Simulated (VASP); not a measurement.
Wanted: the native input for a VASP 6.6.1 run.

- Task: single point
- Functional: LDA
- Potentials or basis: VASP PAW LDA potentials, release 64 (Ti_sv, C_h)
- Cutoff: 1000 eV
- k mesh: 9 × 9 × 1
- Occupations: gaussian, width 0.1 eV
- Spin: no spin polarisation
- Dipole correction: yes
- Further INCAR settings: ALGO = Normal; EDIFF = 1e-06; NBANDS = 34; NELMDL = -8

The structure of Ti4C lies in POSCAR:

```
Ti4C
1.0
    2.8641158382      0.0000000000      0.0000000000
   -1.4320579191      2.4803970752      0.0000000000
    0.0000000000      0.0000000000     22.2412393510
Ti C
4 1
Direct
    0.6666666667      0.3333333333      0.1798460930
    0.3333333333      0.6666666667      0.2818047761
    0.6666666667      0.3333333333      0.3878689313
    0.1669625372      0.8330374628      0.5044688092
    0.5000000000      1.5000000000      0.5434683282
```

These files were run (other wordings do the same):

INCAR

```
PREC = Accurate
ENCUT = 1000
EDIFF = 1E-6
ISMEAR = 0
SIGMA = 0.1
LREAL = False
LASPH = True
NELM = 120
ALGO = Normal
ISIF = 2
LWAVE = False
LCHARG = False
LDIPOL = True
IDIPOL = 3
DIPOL = 0.5 0.5 0.379
GGA = CA
NBANDS = 34
GGA_COMPAT = False
NELMDL = -8
```

KPOINTS

```
regular mesh
0
Gamma
  9 9 1
```

Potentials or basis: VASP PAW LDA potentials, release 64 (Ti_sv, C_h).

Launch:

```bash
$ cat potpaw_LDA.64/Ti_sv/POTCAR potpaw_LDA.64/C_h/POTCAR > POTCAR
$ mpirun -np 1 vasp_std > vasp.out
```

Results of the run:

```yaml
Largest_force: 0.517 eV/Å
Band_gap_on_the_k_mesh: zero (bands 26 and 27 overlap by 0.69 eV)
```

Run time: 19 min on 1 thread of AMD EPYC 7R43 64-Core Processor (Zen 3), with other jobs on the host, peak memory 0.49 GiB.
